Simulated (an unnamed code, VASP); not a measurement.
# CuAu3 in VASP and in the unnamed code

```
CELL_PARAMETERS angstrom
4.09119 0.00000 0.00000
0.00000 4.09119 0.00000
0.00000 0.00000 4.09119
ATOMIC_POSITIONS crystal
Cu 0.00000 0.00000 0.00000
Au 0.00000 0.50000 0.50000
Au 0.50000 0.00000 0.50000
Au 0.50000 0.50000 0.00000
```

Change from the starting cell: equal strain along all axes, cell held, atoms relaxed: +2.0 %.

Alike in both runs: task single point; functional r2SCAN; k mesh 14 × 14 × 14; occupations gaussian, width 0.1 eV; no spin polarisation.

|  | VASP | unnamed code |
| --- | --- | --- |
| version | VASP 6.6.1 | unnamed code |
| potentials or method | VASP PAW PBE potentials, release 64 (Cu, Au) | scalar-relativistic, plane waves, PAW |
| plane-wave cutoff (eV) | 520 | 500 |
| valence electrons in the cell | 44 | 76 |

```csv
,VASP,unnamed code,unnamed code less VASP
gap on the k mesh at the Fermi level (eV),none,none,-
pressure (GPa),-7.7,-7.9,-0.17
```

VASP's potentials were made for PBE, not for r2SCAN. A gap of «none» marks a metal or a gap that the smearing closes. VASP's potentials hold 44 valence electrons a cell and the unnamed code's 76, so a difference there can come from the potentials and not from the codes.

Spin-orbit coupling is off throughout.

Time and hardware:

- unnamed code: 47 s of wall time on 1 thread of an Arm Neoverse V1, started by `dft run input.yaml --threads 1 --pin off --max-ram 2560MiB --backend cpu --events-out ev --progress --plain --runs-dir out`.

Each time is that of a single run on a host shared with other jobs, which can slow it. A run may also have computed things that aren't shown. The unnamed code was a development build.
